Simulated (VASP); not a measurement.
## Co: single point with LDA

Co:

```xyz
2
Lattice="2.4274 0.0000 0.0000 -1.2137 2.1022 0.0000 0.0000 0.0000 3.9230" Properties=species:S:1:pos:R:3 pbc="T T T"
Co    0.0000    1.4014    0.9808
Co    1.2137    0.7007    2.9423
```

```
Program             : VASP 6.6.1
Task                : single point
Functional          : LDA
Potentials or basis : VASP PAW LDA potentials, release 64 (Co_sv)
Cutoff              : 690 eV
k mesh              : 15 × 15 × 8
Occupations         : methfessel-paxton, width 0.6 eV
Spin                : collinear spin, ferromagnetic start
Starting moments    : [1.558, 1.558] μB
```

- Pressure: -3.4 GPa
- Net moment: 2.78 μB per cell
- Site moments: Co +1.42 μB
- Valence electrons inside the program's atomic spheres: Co 15.13

Stress tensor (GPa, compression positive):
```
-3.10  0.00  0.00
 0.00 -3.10  0.00
 0.00  0.00 -4.01
```

Levels at points of the mesh, in eV from the Fermi level:
Spin up:
```csv
k point,band 16,band 17,band 18,band 19,band 20,band 21
"(0.00, 0.00, 0.00)",-1.75,-1.75,-0.47,-0.47,-0.15,7.20
"(0.00, 0.00, 0.50)",-2.61,-0.83,-0.83,-0.83,-0.83,15.95
```
Spin down:
```csv
k point,band 14,band 15,band 16,band 17,band 18,band 19
"(0.00, 0.00, 0.00)",-0.84,-0.84,-0.37,-0.37,-0.01,1.00
"(0.00, 0.00, 0.50)",-1.32,-1.32,-1.32,0.62,0.62,0.62
```

Wall time 110 s on 1 thread of Intel(R) Xeon(R) 6975P-C (Granite Rapids) (shared host), peak memory 0.25 GiB.

Caveat: the cell stands under tension; so wide a smearing shifts energies and pressures.
